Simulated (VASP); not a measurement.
Runs of VASP 6.6.1 on TiCo. The structure is that of space group Pm-3m (No. 221), or close to it. The cells are those of the table. 

```tsv
task	level	potentials or basis	cell	cutoff (eV)	gap on the mesh (eV)	pressure (GPa)	moment (μB)
single point	PBEsol	VASP PAW PBE potentials, release 64 (Co, Ti_sv)	a = 2.938 Å, 2 atoms	520	none	-0.5	0.57
single point	r2SCAN	VASP PAW PBE potentials, release 64 (Co_sv, Ti_sv)	a = 3.025 Å, 2 atoms	760	none	(a)	(b)
single point	PBEsol+D3(BJ)	VASP PAW PBE potentials, release 64 (Co, Ti_sv)	a = 2.902 Å, 2 atoms	520	none	-0.8	0.52
single point	PBEsol	VASP PAW PBE potentials, release 64 (Co, Ti_sv)	a = 2.891 Å, 2 atoms	520	none	9.3	0.51
relaxation of cell and atoms	PBEsol+D3(BJ)	VASP PAW PBE potentials, release 64 (Co, Ti_sv)	relaxed from a = 2.986 Å, 2 atoms	600	none	0.0	0.52
```

Alike in all rows: spin collinear, ferromagnetic start; k mesh 9 × 9 × 9; smearing fermi-dirac 0.05 eV.

Estimate the missing entries.

(a) -4.6; (b) 0.87.

Caveats: the PAW data sets were made with another functional, which shifts forces and pressure a little; the cell stands under tension (at least some runs); the cell stands under pressure (at least some runs).

A gap of «none» marks levels without a gap at the run's occupations.

The runs don't all hold the same shells in valence.

Wall time of the runs with 2 atoms in the input: PBEsol+D3(BJ) single point, 20 s; PBEsol single point (2 runs), 40 to 44 s each; PBEsol+D3(BJ) cell relaxation, 64 s; r2SCAN single point, 7.2 min. They ran on one MPI rank of Intel Xeon Platinum 8259CL (Skylake/Cascade Lake) or Intel Xeon Platinum 8488C (Sapphire Rapids). The times give a sense of scale, and aren't a controlled comparison. The hosts were shared, so the times are rough.
